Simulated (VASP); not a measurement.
Al2Ru: single point with PBEsol

Al2Ru:

```
Al Ru
1.0
    -1.58076    1.59698    4.25582
     1.54638   -1.54672    4.22454
     1.56145    1.52740   -4.23725
Al Ru
2 1
Direct
  0.63676 0.68697 0.01611
  0.31209 0.36472 0.02644
  0.00039 0.99381 0.02013
```

| Item | Value |
| --- | --- |
| Program | VASP 6.6.1 |
| Task | single point |
| Functional | PBEsol |
| Potentials or basis | VASP PAW PBE potentials, release 64 (Al, Ru_pv) |
| Cutoff | 520 eV |
| k mesh | 4 × 4 × 6 |
| Occupations | gaussian, width 0.1 eV |
| Spin | no spin polarisation |

| Property | Result |
| --- | --- |
| Pressure | -0.4 GPa |
| Largest force | 1.089 eV/Å |
| Band gap on the k mesh | zero (band 10 reaches 10.52 eV, above the bottom of band 11 at 10.48 eV) |

Forces on the atoms (eV/Å):
```
Al  -0.228  0.434 -0.973
Al  -0.500  0.264  0.745
Ru   0.727 -0.698  0.228
```

Stress tensor (GPa, compression positive):
```
 2.34  0.06  1.38
 0.06  1.33 -2.44
 1.38 -2.44 -4.75
```

Levels at points of the mesh, in eV from the Fermi level:
| k point | band 6 | band 7 | band 8 | band 9 | band 10 | band 11 | band 12 | band 13 | band 14 | band 15 |
| --- | --- | --- | --- | --- | --- | --- | --- | --- | --- | --- |
| (0.00, 0.00, 0.00) | -3.70 | -2.15 | -2.00 | -1.88 | -0.80 | 2.31 | 4.42 | 5.88 | 6.02 | 6.37 |
| (0.50, 0.00, 0.00) | -4.49 | -3.01 | -2.66 | -2.26 | -1.36 | 0.62 | 3.07 | 5.04 | 6.82 | 8.24 |
| (0.00, 0.50, 0.00) | -4.51 | -2.97 | -2.73 | -2.32 | -1.40 | 0.66 | 2.99 | 5.23 | 6.73 | 8.10 |
| (0.50, 0.50, 0.00) | -3.68 | -3.42 | -3.19 | -1.33 | -0.06 | 0.38 | 1.79 | 1.86 | 4.72 | 5.41 |
| (0.00, 0.00, 0.50) | -3.52 | -3.37 | -3.16 | -1.61 | -0.20 | 0.38 | 1.75 | 1.93 | 4.94 | 5.34 |
| (0.50, 0.00, 0.50) | -4.47 | -2.98 | -2.65 | -2.31 | -1.40 | 0.68 | 3.07 | 5.08 | 6.79 | 8.13 |
| (0.00, 0.50, 0.50) | -4.51 | -2.97 | -2.77 | -2.27 | -1.35 | 0.60 | 2.88 | 5.25 | 6.92 | 8.13 |
| (0.50, 0.50, 0.50) | -3.87 | -2.72 | -1.55 | -1.49 | -0.77 | 3.02 | 3.21 | 5.98 | 6.29 | 8.56 |

Wall time 23 s on 1 thread of Intel(R) Xeon(R) 6975P-C (Granite Rapids) (shared host), peak memory 0.22 GiB.

Caveat: the k points lie up to 0.54 Å⁻¹ apart; the PAW data sets were made with another functional, which shifts forces and pressure a little.
